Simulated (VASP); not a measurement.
Pt, 2 atoms in the cell. The cell holds a slab with vacuum, 2 atoms: a = 2.760 Å, b = 2.760 Å, c = 18.389 Å, α = 90.00°, β = 90.00°, γ = 120.00°. 

```yaml
Program: VASP 6.6.1
Task: single point
Functional: PBE
Potentials_or_basis: VASP PAW PBE potentials, release 64 (Pt)
Cutoff: 400 eV
k_mesh: 14 × 14 × 1
Occupations: fermi-dirac, width 0.05 eV
Spin: no spin polarisation
Hubbard_terms: Pt d U = 3.0 eV
Dipole_correction: yes
Further_INCAR_settings: ALGO = Normal; EDIFF = 1e-06; NBANDS = 17; NELMDL = -8
```

Potentials or basis: VASP PAW PBE potentials, release 64 (Pt).

Launch:

```console
$ cat potpaw_PBE.64/Pt/POTCAR > POTCAR
$ mpirun -np 1 vasp_std > vasp.out
```

Hardware: 1 thread of Intel Xeon 8481C, on a shared host.

Task: Estimate the wall time of this run.

Result: It took 38 s on 1 thread of Intel Xeon 8481C, with other jobs on the host, peak memory 0.19 GiB. Counts: scf iterations 22, k points 24.
